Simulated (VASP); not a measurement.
# Si8O15 (a cell with a defect) in VASP: notebook

Runs on Si8O15 (a cell with a defect). Level: LDA. Tasks: relaxation of the atoms.

Everything below comes from runs of VASP 6.6.1. Logs are shortened: lines on timing, memory, paths and dates and some standing lists are left out, and cuts for length are marked.

**1. The cell of the first run**

The cell holds a defect, 23 atoms: a = 6.758 Å, b = 6.082 Å, c = 6.500 Å, α = 64.87°, β = 54.57°, γ = 60.56°.

**2. Relaxation of the atoms, LDA**

INCAR

```
SYSTEM = Si8O15
PREC = Accurate ; ENCUT = 520
EDIFF = 1E-6 ; ISMEAR = -1
SIGMA = 0.05 ; LREAL = Auto
LASPH = .TRUE. ; NELM = 80
ALGO = Normal ; ISIF = 2
LWAVE = .FALSE. ; LCHARG = .FALSE.
GGA = CA ; IBRION = 2
NSW = 80 ; EDIFFG = -0.03
NELECT = 120.0
```

KPOINTS

```
Automatic mesh
0
G
  2 2 2
  0 0 0
```

POSCAR

```
Si8O15
1.0
    0.0000000000      5.0462000000      4.4946000000
    4.0970000000      0.0000000000      4.4946000000
    4.0970000000      5.0462000000      0.0000000000
Si O
8 15
Direct
    0.2050823000      0.0534952000      0.9457524000
    0.3037540000      0.4546184000      0.0519585000
    0.7924232000      0.9509724000      0.0449446000
    0.2080630000      0.0374150000      0.4498284000
    0.6941451000      0.5456073000      0.4563811000
    0.7958287000      0.9515578000      0.5497463000
    0.3046138000      0.4350106000      0.5453073000
    0.7091014000      0.5412458000      0.9422396000
    0.4072386000      0.5097812000      0.2228780000
    0.2639940000      0.1544606000      0.6106732000
    0.3601221000      0.7157521000      0.5211072000
    0.4618568000      0.1161145000      0.1577237000
    0.0989139000      0.9757981000      0.2771218000
    0.2323962000      0.3435165000      0.8855241000
    0.1306949000      0.7856961000      0.9871992000
    0.9019978000      0.0127703000      0.7213940000
    0.7594606000      0.6642624000      0.1173446000
    0.8659766000      0.2132056000      0.0100768000
    0.9565401000      0.6206689000      0.6649789000
    0.6075504000      0.4794160000      0.7789799000
    0.7402737000      0.8395874000      0.3886224000
    0.6295338000      0.2762967000      0.4921725000
    0.5303128000      0.8810509000      0.8469834000
```

Potentials or basis: VASP PAW LDA potentials, release 64 (Si, O).

The run is started by

```console
$ cat potpaw_LDA.64/Si/POTCAR potpaw_LDA.64/O/POTCAR > POTCAR
$ mpirun -np 1 vasp_std > vasp.out
```

OUTCAR:

```text
SYSTEM = Si8O15
   PREC = Accurate
   ENCUT = 520
   EDIFF = 1E-6
   ISMEAR = -1
   LREAL = Auto
   LASPH = .TRUE.
   NELM = 80
   ISIF = 2
   GGA = CA
   IBRION = 2
   NSW = 80
   EDIFFG = -0.03
   NELECT = 120.0

 ion  position               nearest neighbor table
   1  0.205  0.053  0.946-  14 1.72  23 1.74  13 1.75  15 1.80  10 1.84  18 1.85   7 2.64   3 2.80

   2  0.304  0.455  0.052-  15 1.77  20 1.80   9 1.81  12 1.83  14 1.85   8 2.67   4 2.77
   3  0.792  0.951  0.045-  17 1.70  16 1.71  12 1.75  18 1.78  15 1.86  21 1.90   5 2.76   1 2.80
                             4 3.14
   4  0.208  0.037  0.450-  11 1.70  12 1.74  10 1.76  16 1.81  13 1.88   6 2.74   2 2.77   3 3.14

   5  0.694  0.546  0.456-  20 1.73  22 1.79  21 1.79  11 1.82  17 1.85   7 2.71   3 2.76
   6  0.796  0.952  0.550-  22 1.73  21 1.74  23 1.78  13 1.80  19 1.82  16 1.86   8 2.72   4 2.74

   7  0.305  0.435  0.545-  10 1.70   9 1.70  22 1.79  14 1.85  11 1.85  19 1.85   1 2.64   5 2.71

   8  0.709  0.541  0.942-  19 1.68  18 1.74  20 1.78   9 1.82  17 1.84  23 1.85   2 2.67   6 2.72

   9  0.407  0.510  0.223-   7 1.70   2 1.81   8 1.82
  10  0.264  0.154  0.611-   7 1.70   4 1.76   1 1.84
  11  0.360  0.716  0.521-   4 1.70   5 1.82   7 1.85
  12  0.462  0.116  0.158-   4 1.74   3 1.75   2 1.83
  13  0.099  0.976  0.277-   1 1.75   6 1.80   4 1.88
  14  0.232  0.344  0.886-   1 1.72   2 1.85   7 1.85
  15  0.131  0.786  0.987-   2 1.77   1 1.80   3 1.86
  16  0.902  0.013  0.721-   3 1.71   4 1.81   6 1.86
  17  0.759  0.664  0.117-   3 1.70   8 1.84   5 1.85
  18  0.866  0.213  0.010-   8 1.74   3 1.78   1 1.85
  19  0.957  0.621  0.665-   8 1.68   6 1.82   7 1.85
  20  0.608  0.479  0.779-   5 1.73   8 1.78   2 1.80
  21  0.740  0.840  0.389-   6 1.74   5 1.79   3 1.90
  22  0.630  0.276  0.492-   6 1.73   5 1.79   7 1.79
  23  0.530  0.881  0.847-   1 1.74   6 1.78   8 1.85

  LATTYP: Found a face centered orthorhombic cell.
 ALAT       =     8.1940000000
 B/A-ratio  =     1.0970466195
 C/A-ratio  =     1.2316817183

  Lattice vectors:

 A1 = (   0.0000000000,   5.0462000000,  -4.4946000000)
 A2 = (   4.0970000000,   5.0462000000,   0.0000000000)
 A3 = (   4.0970000000,   0.0000000000,  -4.4946000000)

Analysis of symmetry for initial positions (statically):
=====================================================================
 Subroutine PRICEL returns:
 Original cell was already a primitive cell.

 Routine SETGRP: Setting up the symmetry group for a
 face centered orthorhombic supercell.

 Subroutine GETGRP returns: Found  1 space group operations
 (whereof  1 operations were pure point group operations)
 out of a pool of  8 trial point group operations.

The static configuration has the point symmetry C_1 .

Analysis of symmetry for dynamics (positions and initial velocities):
=====================================================================
 Subroutine PRICEL returns:
 Original cell was already a primitive cell.

 Routine SETGRP: Setting up the symmetry group for a
 face centered orthorhombic supercell.

 Subroutine GETGRP returns: Found  1 space group operations
 (whereof  1 operations were pure point group operations)
 out of a pool of  8 trial point group operations.

The dynamic configuration has the point symmetry C_1 .

 Subroutine INISYM returns: Found  1 space group operations
 (whereof  1 operations are pure point group operations),
 and found     1 'primitive' translations

----------------------------------------------------------------------------------------

                                     Primitive cell

  volume of cell :     185.8453

  direct lattice vectors                    reciprocal lattice vectors
     0.000000000  5.046200000  4.494600000    -0.122040517  0.099084460  0.111244605
     4.097000000  0.000000000  4.494600000     0.122040517 -0.099084460  0.111244605
     4.097000000  5.046200000  0.000000000     0.122040517  0.099084460 -0.111244605

  length of vectors
     6.757630028  6.081680537  6.499964880     0.192579802  0.192579802  0.192579802

[... 49 lines left out ...]
   ISMEAR =    -1;   SIGMA  =   0.05  broadening in eV -4-tet -1-fermi 0-gaus
   EFERMI_NEDOS =   21; number of points for ismear=-14 and -15
   IALGO  =     38    algorithm
   IMIX   =      4    mixing-type and parameters
     AMIX     =   0.40;   BMIX     =  1.00
     AMIX_MAG =   1.60;   BMIX_MAG =  1.00
  volume/ion in A,a.u.               =       8.08        54.53
  Fermi-wavevector in a.u.,A,eV,Ry     =   1.414984  2.673931 27.241296  2.002179
  Thomas-Fermi vector in A             =   2.536469
   LORBIT       =      0    0 simple, 1 ext, 2 COOP (PROOUT), +10 PAW based schemes
   GGA     = CA    functional components
   LHFCALC =     F    Hartree Fock is set to
   AEXX    =    0.0000 exact exchange contribution
   IVDW    =     0    specifies the selected vdW correction
   LEPSILON=     F    determine dielectric tensor
   LRPA    =     F    only Hartree local field effects (RPA)
 conjugate gradient relaxation of ions
 non-spin polarized calculation
  energy-cutoff  :      520.00
  volume of cell :      185.85
 maximum number of plane-waves:      5022
   NGX = 25   NGY = 23   NGZ = 25

--------------------------------------- Ionic step        1  -------------------------------------------

 number of electron     120.0000002 magnetization

 Free energy of the ion-electron system (eV)
  ---------------------------------------------------
  ext. energy  EPLUGINS =         0.00000000
  ---------------------------------------------------
  free energy    TOTEN  =      -210.67184238 eV

  energy without entropy =     -210.66772022  energy(sigma->0) =     -210.66978130

------------------------ aborting loop because EDIFF is reached ----------------------------------------

  FORCE on cell =-STRESS in cart. coord.  units (eV):
  Direction    XX          YY          ZZ          XY          YZ          ZX
  --------------------------------------------------------------------------------------
  -------------------------------------------------------------------------------------
  Total      -38.6745579    -35.7513090    -30.5979919     -2.9223995     -0.7418207     -5.2993301
  in kB     -333.4144929   -308.2130789   -263.7861815    -25.1940916     -6.3952581    -45.6856793
  external PRESSURE =    -301.8045844 kB  Pullay stress =       0.0000000 kB
[... 152 lines left out ...]
  FREE ENERGIE OF THE ION-ELECTRON SYSTEM (eV)
  ---------------------------------------------------
  free  energy   TOTEN  =      -212.9444548473 eV

  energy  without entropy=     -212.9444548469  energy(sigma->0) =     -212.94445485

[... ionic steps 4 to 17 ...]

--------------------------------------- Ionic step       18  -------------------------------------------

 number of electron     120.0000002 magnetization

------------------------ aborting loop because EDIFF is reached ----------------------------------------

  FORCE on cell =-STRESS in cart. coord.  units (eV):
  Direction    XX          YY          ZZ          XY          YZ          ZX
  --------------------------------------------------------------------------------------
  -------------------------------------------------------------------------------------
  Total      -36.3357423    -33.4945641    -30.4029398     -4.8375987      1.6938027     -5.9727900
  in kB     -313.2514951   -288.7576149   -262.1046316    -41.7050794     14.6023221    -51.4915973
  external PRESSURE =    -288.0379139 kB  Pullay stress =       0.0000000 kB
[... 99 lines left out ...]
  energy  without entropy=     -213.4826077848  energy(sigma->0) =     -213.48260778

--------------------------------------- Ionic step       20  -------------------------------------------

 number of electron     120.0000002 magnetization

 Free energy of the ion-electron system (eV)
  ---------------------------------------------------
  ext. energy  EPLUGINS =         0.00000000
  ---------------------------------------------------
  free energy    TOTEN  =      -213.48275363 eV

  energy without entropy =     -213.48275363  energy(sigma->0) =     -213.48275363

 E-fermi :   8.3164     XC(G=0): -12.4113

 val. band max:        7.1750595011   @ k =   0.0000   0.0000   0.0000
 cond. band min:       9.8893752405   @ k =   0.0000   0.0000   0.0000
 fundamental gap:      2.7143157394
 Fermi energy:         8.3163802654

 k-point     1 :       0.0000    0.0000    0.0000
  band No.  band energies     occupation
      1     -14.3903      2.00000
      2     -12.4714      2.00000
      3     -12.1300      2.00000
      4     -11.9519      2.00000
      5     -11.6303      2.00000
      6     -11.4626      2.00000
[... 639 lines left out ...]
  FREE ENERGIE OF THE ION-ELECTRON SYSTEM (eV)
  ---------------------------------------------------
  free  energy   TOTEN  =      -213.4827536310 eV

  energy  without entropy=     -213.4827536310  energy(sigma->0) =     -213.48275363

 reached required accuracy - stopping structural energy minimisation
```

It took 18 min on 1 thread of AMD EPYC 9R45 (Zen 5), shared host; peak memory 0.26 GiB.

What came out:

| Item | Value |
| --- | --- |
| Free energy | -213.4828 eV |
| Energy gained by relaxing | 122.2 meV/atom |
| Ionic steps | 20 |
| Largest force after relaxing | 0.029 eV/Å |

Forces in eV/Å, atoms in the order of the input:
```
Si   0.004 -0.009  0.001
Si  -0.008  0.001  0.003
Si  -0.004 -0.001 -0.004
Si  -0.009  0.018 -0.005
Si   0.003  0.007  0.004
Si  -0.001 -0.016  0.000
Si  -0.001  0.010  0.007
Si   0.002  0.001  0.000
O    0.001  0.002  0.002
O   -0.007 -0.006 -0.009
O    0.023 -0.015  0.010
O   -0.001 -0.007  0.000
O   -0.002 -0.002  0.004
O    0.002 -0.004  0.004
O    0.006  0.005  0.004
O   -0.006  0.003 -0.009
O   -0.009 -0.002  0.000
O    0.003  0.008 -0.002
O    0.003 -0.007 -0.002
O    0.005  0.003  0.001
O    0.006 -0.006 -0.002
O   -0.007  0.010 -0.009
O   -0.002  0.006  0.002
```

Step by step:
```tsv
step	energy change (eV)	largest force (eV/Å)	pressure (GPa)
1	0.0000	5.3193	-30.18
2	-0.4505	7.8753	-22.58
3	-2.2726	1.7833	-28.78
4	-2.5745	2.4305	-28.28
5	-2.5952	1.9317	-28.50
6	-2.6962	1.9353	-28.90
7	-2.7226	0.7834	-28.86
8	-2.7797	0.4269	-28.91
9	-2.7808	0.3668	-28.91
10	-2.7990	0.3442	-28.94
11	-2.7990	0.3320	-28.94
12	-2.8055	0.2960	-28.83
13	-2.8058	0.2069	-28.85
14	-2.8090	0.1431	-28.81
15	-2.8090	0.1371	-28.81
16	-2.8103	0.0865	-28.83
17	-2.8103	0.0728	-28.83
18	-2.8108	0.0336	-28.80
19	-2.8108	0.0300	-28.81
20	-2.8109	0.0293	-28.81
```

Final structure:
```yaml
crystal:
  lattice:
    - [0.00000, 5.04620, 4.49460]
    - [4.09700, 0.00000, 4.49460]
    - [4.09700, 5.04620, 0.00000]
  atoms:
    - { symbol: Si, position: [0.20271, 0.04491, 0.96109] }
    - { symbol: Si, position: [0.33579, 0.44852, 0.00868] }
    - { symbol: Si, position: [0.80596, 0.94812, 0.04956] }
    - { symbol: Si, position: [0.21014, 0.01904, 0.46514] }
    - { symbol: Si, position: [0.66079, 0.57012, 0.45750] }
    - { symbol: Si, position: [0.79292, 0.95405, 0.55560] }
    - { symbol: Si, position: [0.29418, 0.44061, 0.54225] }
    - { symbol: Si, position: [0.71072, 0.54402, 0.95029] }
    - { symbol: O, position: [0.40262, 0.51464, 0.20713] }
    - { symbol: O, position: [0.26173, 0.14822, 0.61450] }
    - { symbol: O, position: [0.35302, 0.70474, 0.52513] }
    - { symbol: O, position: [0.44435, 0.12353, 0.16419] }
    - { symbol: O, position: [0.08606, 0.00867, 0.29522] }
    - { symbol: O, position: [0.23217, 0.34521, 0.88863] }
    - { symbol: O, position: [0.13941, 0.77471, 0.98974] }
    - { symbol: O, position: [0.90214, 0.01788, 0.71742] }
    - { symbol: O, position: [0.76898, 0.64720, 0.12363] }
    - { symbol: O, position: [0.86881, 0.20903, 0.01988] }
    - { symbol: O, position: [0.96669, 0.61297, 0.64781] }
    - { symbol: O, position: [0.61880, 0.47800, 0.76568] }
    - { symbol: O, position: [0.73636, 0.83669, 0.38479] }
    - { symbol: O, position: [0.62874, 0.28766, 0.48469] }
    - { symbol: O, position: [0.53678, 0.87976, 0.85038] }
```

Levels at points of the mesh, in eV from the Fermi level:
```csv
k point,band 58,band 59,band 60,band 61,band 62,band 63
"(0.00, 0.00, 0.00)",-1.58,-1.28,-1.14,1.57,4.76,5.50
"(0.50, 0.00, 0.00)",-1.48,-1.37,-1.33,2.30,4.30,5.76
"(0.50, 0.50, 0.50)",-1.60,-1.35,-1.34,2.12,4.98,5.10
"(0.00, 0.50, 0.00)",-1.49,-1.35,-1.30,2.25,4.69,5.27
"(0.00, 0.00, 0.50)",-1.48,-1.41,-1.29,2.19,4.59,5.33
"(0.50, 0.50, 0.00)",-1.52,-1.35,-1.28,2.18,4.69,5.61
"(0.50, 0.00, 0.50)",-1.61,-1.40,-1.23,2.34,4.61,5.16
"(0.00, 0.50, 0.50)",-1.49,-1.30,-1.25,2.28,4.55,5.66
```

Caveat: the k points lie up to 0.61 Å⁻¹ apart; the cell carries a net charge on a neutralising background, which shifts energy and pressure; the cell is charged against a uniform background, so pressure and absolute levels hang on convention.

**3. Relaxation of the atoms, LDA**

INCAR

```
  PREC = Accurate
  ENCUT = 520
  EDIFF = 1E-7
  ISMEAR = -1
  SIGMA = 0.05
  LREAL = Auto
  LASPH = True
  NELM = 100
  ALGO = Normal
  ISIF = 2
  LWAVE = False
  LCHARG = False
  IBRION = 2
  NSW = 80
  EDIFFG = -0.03
  NELECT = 120.0
```

KPOINTS

```
Automatic mesh
0
Gamma
  2 2 2
```

POSCAR

```
Si8O15
1.0
    0.0000000000      5.0462000000      4.4946000000
    4.0970000000      0.0000000000      4.4946000000
    4.0970000000      5.0462000000      0.0000000000
Si O
8 15
Direct
    0.2011000000      0.0489000000      0.9511000000
    0.2989000000      0.4511000000      0.0489000000
    0.7989000000      0.9511000000      0.0489000000
    0.2011000000      0.0489000000      0.4511000000
    0.7011000000      0.5489000000      0.4511000000
    0.7989000000      0.9511000000      0.5489000000
    0.2989000000      0.4511000000      0.5489000000
    0.7011000000      0.5489000000      0.9511000000
    0.4047500000      0.5138500000      0.2197500000
    0.2638500000      0.1547500000      0.6116500000
    0.3616500000      0.7197500000      0.5138500000
    0.0302500000      0.3883500000      0.3452500000
    0.0952500000      0.9861500000      0.2802500000
    0.2361500000      0.3452500000      0.8883500000
    0.1383500000      0.7802500000      0.9861500000
    0.9047500000      0.0138500000      0.7197500000
    0.7638500000      0.6547500000      0.1116500000
    0.8616500000      0.2197500000      0.0138500000
    0.9697500000      0.6116500000      0.6547500000
    0.5952500000      0.4861500000      0.7802500000
    0.7361500000      0.8452500000      0.3883500000
    0.6383500000      0.2802500000      0.4861500000
    0.5302500000      0.8883500000      0.8452500000
```

Potentials or basis: VASP PAW LDA potentials, release 64 (Si, O).

The run is started by

```console
$ cat potpaw_LDA.64/Si/POTCAR potpaw_LDA.64/O/POTCAR > POTCAR
$ mpirun -np 1 vasp_std > vasp.out
```

It took 23 min on 1 thread of AMD EPYC 9R45 (Zen 5), shared host; peak memory 0.26 GiB.

Results (log left out):

```
Free energy                  : -213.4826 eV
Energy gained by relaxing    : 116.8 meV/atom
Ionic steps                  : 21
Largest force after relaxing : 0.024 eV/Å
```

Forces in eV/Å, atoms in the order of the input:
```
Si  -0.002 -0.003 -0.002
Si   0.007 -0.023  0.000
Si  -0.001 -0.006 -0.016
Si  -0.003  0.006  0.010
Si   0.005 -0.004  0.009
Si  -0.004  0.000 -0.013
Si   0.003  0.006  0.003
Si   0.007  0.012  0.016
O    0.001  0.007 -0.012
O   -0.006 -0.001 -0.013
O   -0.002 -0.012 -0.009
O    0.001  0.014 -0.002
O   -0.005 -0.011  0.001
O    0.010  0.005  0.014
O   -0.015  0.013 -0.003
O    0.002  0.000  0.000
O   -0.012  0.003  0.001
O   -0.003 -0.004 -0.001
O   -0.007  0.001 -0.001
O    0.004 -0.005  0.004
O    0.019  0.002  0.012
O    0.000 -0.003  0.003
O    0.000  0.004 -0.003
```

The path:
```csv
step,energy change (eV),largest force (eV/Å),pressure (GPa)
1,0.0000,5.5483,-32.57
2,-0.8664,7.4455,-23.32
3,-2.1449,2.3399,-28.81
4,-2.4021,3.3079,-27.86
5,-2.4653,2.1458,-28.34
6,-2.5678,1.7538,-28.99
7,-2.6001,0.8370,-28.87
8,-2.6540,0.5817,-28.88
9,-2.6562,0.4322,-28.90
10,-2.6730,0.4016,-28.90
11,-2.6739,0.3177,-28.90
12,-2.6807,0.2542,-28.85
13,-2.6808,0.2127,-28.86
14,-2.6839,0.1121,-28.81
15,-2.6839,0.0943,-28.81
16,-2.6854,0.0579,-28.84
17,-2.6854,0.0575,-28.84
18,-2.6858,0.0626,-28.82
19,-2.6858,0.0596,-28.82
20,-2.6860,0.0365,-28.80
21,-2.6860,0.0240,-28.80
```

Final structure:
```yaml
crystal:
  lattice:
    - [0.00000, 5.04620, 4.49460]
    - [4.09700, 0.00000, 4.49460]
    - [4.09700, 5.04620, 0.00000]
  atoms:
    - { symbol: Si, position: [0.20538, 0.05706, 0.95836] }
    - { symbol: Si, position: [0.28948, 0.47861, 0.03547] }
    - { symbol: Si, position: [0.83882, 0.92757, 0.04309] }
    - { symbol: Si, position: [0.16371, 0.04918, 0.49197] }
    - { symbol: Si, position: [0.69363, 0.54952, 0.45107] }
    - { symbol: Si, position: [0.78884, 0.95371, 0.55029] }
    - { symbol: Si, position: [0.29684, 0.45279, 0.53954] }
    - { symbol: Si, position: [0.70662, 0.54361, 0.94507] }
    - { symbol: O, position: [0.41347, 0.48915, 0.20537] }
    - { symbol: O, position: [0.26745, 0.15252, 0.61194] }
    - { symbol: O, position: [0.36024, 0.72296, 0.51087] }
    - { symbol: O, position: [0.05522, 0.37412, 0.33638] }
    - { symbol: O, position: [0.09694, 0.98298, 0.29354] }
    - { symbol: O, position: [0.23783, 0.34941, 0.88616] }
    - { symbol: O, position: [0.14657, 0.79290, 0.97544] }
    - { symbol: O, position: [0.88077, 0.01966, 0.73491] }
    - { symbol: O, position: [0.76319, 0.66102, 0.11584] }
    - { symbol: O, position: [0.87083, 0.21010, 0.01592] }
    - { symbol: O, position: [0.96270, 0.61800, 0.65028] }
    - { symbol: O, position: [0.59744, 0.47978, 0.78322] }
    - { symbol: O, position: [0.73067, 0.85035, 0.37699] }
    - { symbol: O, position: [0.63073, 0.28863, 0.48074] }
    - { symbol: O, position: [0.53289, 0.88472, 0.85280] }
```

Levels at points of the mesh, in eV from the Fermi level:
```csv
k point,band 57,band 58,band 59,band 60,band 61,band 62,band 63,band 64
"(0.00, 0.00, 0.00)",-1.84,-1.58,-1.28,-1.14,1.57,4.76,5.50,5.60
"(0.50, 0.00, 0.00)",-1.56,-1.48,-1.37,-1.33,2.30,4.30,5.76,6.10
"(0.50, 0.50, 0.50)",-1.80,-1.60,-1.35,-1.34,2.12,4.98,5.10,6.31
"(0.00, 0.50, 0.00)",-1.55,-1.49,-1.36,-1.30,2.25,4.69,5.27,6.30
"(0.00, 0.00, 0.50)",-1.76,-1.48,-1.41,-1.29,2.19,4.59,5.33,6.31
"(0.50, 0.50, 0.00)",-1.57,-1.52,-1.35,-1.28,2.18,4.69,5.61,6.55
"(0.50, 0.00, 0.50)",-1.66,-1.61,-1.40,-1.23,2.34,4.61,5.16,6.28
"(0.00, 0.50, 0.50)",-1.61,-1.49,-1.30,-1.25,2.28,4.55,5.66,6.70
```

Caveat: the k points lie up to 0.61 Å⁻¹ apart; the cell carries a net charge on a neutralising background, which shifts energy and pressure; the cell is charged against a uniform background, so pressure and absolute levels hang on convention.
